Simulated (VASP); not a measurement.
A run of VASP 6.6.1:

The input INCAR:

```
  PREC = Accurate
  ENCUT = 520
  EDIFF = 1E-8
  ISMEAR = -1
  SIGMA = 0.01
  LREAL = Auto
  LASPH = T
  NELM = 100
  ALGO = Normal
  ISIF = 2
  LWAVE = F
  LCHARG = F
  GGA = PE
  LEFG = T
  NELECT = 312.0
  NBANDS = 180
```

KPOINTS

```
Automatic mesh
0
Gamma
  3 3 2
```

File POSCAR:

```
Zn12SF23
1.0
    4.7048000000      4.7048000000      0.0000000000
   -4.7048000000      4.7048000000      0.0000000000
    0.0000000000      0.0000000000      9.4014000000
Zn S F
12 1 23
Direct
    0.0000000000      0.0000000000      0.0000000000
    0.0000000000      0.0000000000      0.3333333333
    0.0000000000      0.0000000000      0.6666666667
    0.5000000000      0.5000000000      0.0000000000
    0.5000000000      0.5000000000      0.3333333333
    0.5000000000      0.5000000000      0.6666666667
    0.5000000000      0.0000000000      0.1666666667
    0.5000000000      0.0000000000      0.5000000000
    0.5000000000      0.0000000000      0.8333333333
    0.0000000000      0.5000000000      0.1666666667
    0.0000000000      0.5000000000      0.5000000000
    0.0000000000      0.5000000000      0.8333333333
    0.3024000000      0.0000000000      0.0000000000
    0.3024000000      0.0000000000      0.3333333333
    0.3024000000      0.0000000000      0.6666666667
    0.8024000000      0.5000000000      0.0000000000
    0.8024000000      0.5000000000      0.3333333333
    0.8024000000      0.5000000000      0.6666666667
    0.5000000000      0.3024000000      0.1666666667
    0.5000000000      0.3024000000      0.5000000000
    0.5000000000      0.3024000000      0.8333333333
    0.0000000000      0.8024000000      0.1666666667
    0.0000000000      0.8024000000      0.5000000000
    0.0000000000      0.8024000000      0.8333333333
    0.6976000000      0.0000000000      0.0000000000
    0.6976000000      0.0000000000      0.3333333333
    0.6976000000      0.0000000000      0.6666666667
    0.1976000000      0.5000000000      0.0000000000
    0.1976000000      0.5000000000      0.3333333333
    0.1976000000      0.5000000000      0.6666666667
    0.5000000000      0.6976000000      0.1666666667
    0.5000000000      0.6976000000      0.5000000000
    0.5000000000      0.6976000000      0.8333333333
    0.0000000000      0.1976000000      0.1666666667
    0.0000000000      0.1976000000      0.5000000000
    0.0000000000      0.1976000000      0.8333333333
```

Potentials or basis: VASP PAW PBE potentials, release 64 (Zn, S, F).

The run is started by

```sh
$ cat potpaw_PBE.64/Zn/POTCAR potpaw_PBE.64/S/POTCAR potpaw_PBE.64/F/POTCAR > POTCAR
$ mpirun -np 1 vasp_std > vasp.out
```

Hardware: 1 thread of Intel(R) Xeon(R) 6975P-C (Granite Rapids), on a shared host.

**Question.** How long does it take, and how much memory?

**Answer.** It took 11 min on 1 thread of Intel(R) Xeon(R) 6975P-C (Granite Rapids), on a shared host, peak memory 0.65 GiB. Counts: scf iterations 26, k points 8.
